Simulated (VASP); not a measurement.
A run of VASP 6.6.1 is set up as follows.

File INCAR:

```
SYSTEM = SmF
ALGO     = Normal         ! electronic algorithm
EDIFF    = 1E-7           ! SCF threshold, eV
EDIFFG   = -0.04          ! ionic threshold
ENCUT    = 600            ! plane-wave cutoff, eV
GGA      = PE             ! functional
GGA_COMPAT= .FALSE.      
IBRION   = 2              ! ionic algorithm
ISIF     = 3              ! what is computed and relaxed
ISMEAR   = 0              ! smearing method
LASPH    = .TRUE.         ! aspherical terms in the spheres
LCHARG   = .FALSE.        ! write CHGCAR
LMAXMIX  = 6              ! l up to which the mixer works
LREAL    = .FALSE.        ! projectors in reciprocal space
LWAVE    = .FALSE.        ! write WAVECAR
NELM     = 200            ! most SCF steps
NELMIN   = 4            
NSW      = 90             ! ionic steps
PREC     = Accurate       ! precision mode
SIGMA    = 0.1            ! smearing width, eV
```

KPOINTS

```
k-points
0
G
  6 6 4
  0 0 0
```

File POSCAR:

```
SmF
1.0
    3.4373598171     -1.5542206897      0.0000000000
    3.4373598171      1.5542206897      0.0000000000
   -0.0520045829      0.0000000000      3.9175561622
Sm F
1 1
Direct
    0.0000000000      0.0000000000      0.5000000000
    0.5000000000      0.5000000000      0.0000000000
```

Potentials or basis: VASP PAW PBE potentials, release 64 (Sm_3, F), 4f in core.

The run is started by

```bash
$ cat potpaw_PBE.64/Sm_3/POTCAR potpaw_PBE.64/F/POTCAR > POTCAR
$ mpirun -np 1 vasp_std > vasp.out
```

(1) Predict the relaxed cell.

(2) What does it give for the space group after relaxing (to 0.1 Å)?

## Answers

(1) a = 3.831 Å, b = 3.831 Å, c = 3.899 Å, α = 90.44°, β = 90.44°, γ = 48.04°.

(2) Cmmm (No. 65).

Caveat: the k points lie up to 0.40 Å⁻¹ apart in the final cell, too coarse for converged energies and pressures of a metal; the run has no spin polarisation.

Cost: the PBE cell relaxation behind this (2 atoms in its input) took 1.7 min on one MPI rank of AMD EPYC 7R43 (Zen 3). The host was shared with other jobs.
